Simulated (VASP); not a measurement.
Here is a VASP 6.6.1 calculation.

INCAR

```
SYSTEM = PbS
PREC     = Accurate       ! precision mode
ENCUT    = 520            ! plane-wave cutoff, eV
EDIFF    = 1E-7           ! SCF threshold, eV
ISMEAR   = -1             ! smearing method
SIGMA    = 0.05           ! smearing width, eV
LREAL    = .FALSE.        ! projectors in reciprocal space
LASPH    = .TRUE.         ! aspherical terms in the spheres
NELM     = 60             ! most SCF steps
ALGO     = Normal         ! electronic algorithm
ISIF     = 2              ! what is computed and relaxed
LWAVE    = .FALSE.        ! write WAVECAR
LCHARG   = .FALSE.        ! write CHGCAR
GGA      = PE             ! functional
IVDW     = 13             ! dispersion correction
NBANDS   = 17             ! bands
```

Contents of KPOINTS:

```
regular mesh
0
G
  7 7 7
  0 0 0
```

POSCAR

```
PbS
1.0
    3.6017392118      0.0000000000      0.0000000000
    0.0000000000      3.6017392118      0.0000000000
    0.0000000000      0.0000000000      3.6017392118
Pb S
1 1
Direct
    0.0000000000      0.0000000000      0.0000000000
    0.5000000000      0.5000000000      0.5000000000
```

Potentials or basis: VASP PAW PBE potentials, release 64 (Pb_d, S).

The run is started by

```sh
$ cat potpaw_PBE.64/Pb_d/POTCAR potpaw_PBE.64/S/POTCAR > POTCAR
$ mpirun -np 1 vasp_std > vasp.out
```

What does it give for the pressure?

-0.1 GPa.

What does it give for the dispersion energy per atom?

-0.421 eV.

Caveat: pairwise dispersion overbinds metals, which lowers pressure and volume.

Run time: the PBE+D4 single point behind this (2 atoms in its input) needed 22 s on one MPI rank of Intel Xeon Platinum 8259CL (Skylake/Cascade Lake). The host was shared with other jobs.
